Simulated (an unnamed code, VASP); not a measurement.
## AlAs in VASP and in the unnamed code

```
Al As
1.0
     0.00000    2.81766    2.81766
     2.81766    0.00000    2.81766
     2.81766    2.81766    0.00000
Al As
1 1
Direct
  0.00000 0.00000 0.00000
  0.75000 0.75000 0.75000
```

Alike in both runs: functional revPBE; dispersion D3(BJ); k mesh 6 × 6 × 6; no spin polarisation.

The unnamed code relaxed the structure, and its values are those at the end. VASP's run is a single point on that final structure, the one shown.

|  | VASP | unnamed code |
| --- | --- | --- |
| version | VASP 6.6.1 | unnamed code |
| potentials or method | VASP PAW PBE potentials, release 64 (Al, As), cutoff 500 eV | plane waves, PAW |
| occupations | gaussian, width 0.01 eV | fixed |
| valence electrons in the cell | 8 | 18 |

VASP gave:

* pressure (GPa): 0.1

Q: Which values does the unnamed code return?

A: Pressure (GPa): 0.0.

VASP's potentials were made for PBE, not for revPBE. VASP's potentials hold 8 valence electrons a cell and the unnamed code's 18, so a difference there can come from the potentials and not from the codes.
